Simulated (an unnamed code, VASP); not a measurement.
# Two plane-wave programs on NaH

```xyz
2
Lattice="0.0000 2.3975 2.3975 2.3975 0.0000 2.3975 2.3975 2.3975 0.0000" Properties=species:S:1:pos:R:3 pbc="T T T"
Na    0.0000    0.0000    0.0000
H     2.3975    2.3975    2.3975
```

Alike in both runs: task single point; functional PBE-based screened hybrid with a share of 0.5 of exact exchange and HFSCREEN = 0.1; k mesh 4 × 4 × 4; no spin polarisation.

```csv
,VASP,unnamed code
version,VASP 6.6.1,unnamed code
potentials or method,"VASP PAW PBE potentials, release 64 (Na_pv, H)",plane waves
plane-wave cutoff (eV),520,420
occupations,"gaussian, width 0.01 eV",fixed
valence electrons in the cell,8,10
```

```csv
,VASP,unnamed code,unnamed code less VASP
gap on the k mesh at the Fermi level (eV),6.66,6.62,-0.040
pressure (GPa),-0.3,-0.2,+0.09
```

VASP's potentials were made for PBE, not for PBE-based screened hybrid. VASP's potentials hold 8 valence electrons a cell and the unnamed code's 10, so a difference there can come from the potentials and not from the codes. The unnamed code's warnings: stress exchange threshold loose, stress scf threshold loose.

The k mesh is coarse, so the values compare programs but aren't converged.

Cost of the runs:

- unnamed code: 2.5 s of wall time on 4 threads (processor not recorded), started by `dft run input.yaml --threads 4 --pin off --max-ram 3686MiB --backend cpu --events-out ev --progress --plain --runs-dir out`.

Each run was timed once on a host shared with other jobs, which can slow it. A time includes anything else that the run computed. The unnamed code was a development build.
